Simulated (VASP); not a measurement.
Here is a VASP 6.6.1 calculation.

Contents of INCAR:

```
SYSTEM = Cu3O2
  PREC = Accurate
  ENCUT = 600
  EDIFF = 1E-6
  ISMEAR = 0
  SIGMA = 0.1
  LREAL = .False.
  LASPH = .True.
  NELM = 200
  ALGO = Normal
  ISIF = 2
  LWAVE = .False.
  LCHARG = .True.
  ISPIN = 2
  MAGMOM = 0.28 0.28 0.28 0.19 0.19
  LORBIT = 11
  LMAXMIX = 4
  GGA = PE
  LELF = .True.
  LVHAR = .True.
  NBANDS = 34
  GGA_COMPAT = .False.
```

File KPOINTS:

```
regular mesh
0
Gamma
  6 6 6
  0 0 0
```

File POSCAR:

```
Cu3O2
1.0
    2.9582488211      1.7079457532      2.1999138095
   -2.9582488211      1.7079457532      2.1999138095
    0.0000000000     -3.4158915064      2.1999138095
Cu O
3 2
Direct
    0.5000000000      0.0010217983      0.9989782017
    0.9989782017      0.5000000000      0.0010217983
    0.0010217983      0.9989782017      0.5000000000
    0.2644065019      0.2644065019      0.2644065019
    0.7355934981      0.7355934981      0.7355934981
```

Potentials or basis: VASP PAW PBE potentials, release 64 (Cu, O).

Run with:

```sh
$ cat potpaw_PBE.64/Cu/POTCAR potpaw_PBE.64/O/POTCAR > POTCAR
$ mpirun -np 1 vasp_std > vasp.out
```

Task: What does it give for the net moment?

Result: 0.70 μB per cell.

Task: Estimate the largest force.

Result: 0.066 eV/Å.

Task: What does it give for the site moments?

Result: Cu +0.17; O +0.08 μB.

Task: What does it give for the pressure?

Result: 0.8 GPa.

Forces on the atoms (eV/Å):
```
Cu   0.006 -0.011  0.000
Cu   0.006  0.011  0.000
Cu  -0.013  0.000  0.000
O    0.000  0.000  0.066
O    0.000  0.000 -0.066
```

Caveat: a moment this small can come from the mesh or the smearing.

Cost: the PBE single point behind this (5 atoms in its input) took 2 min on one MPI rank of virtual AMD Turin. The host was shared, so the time is rough.
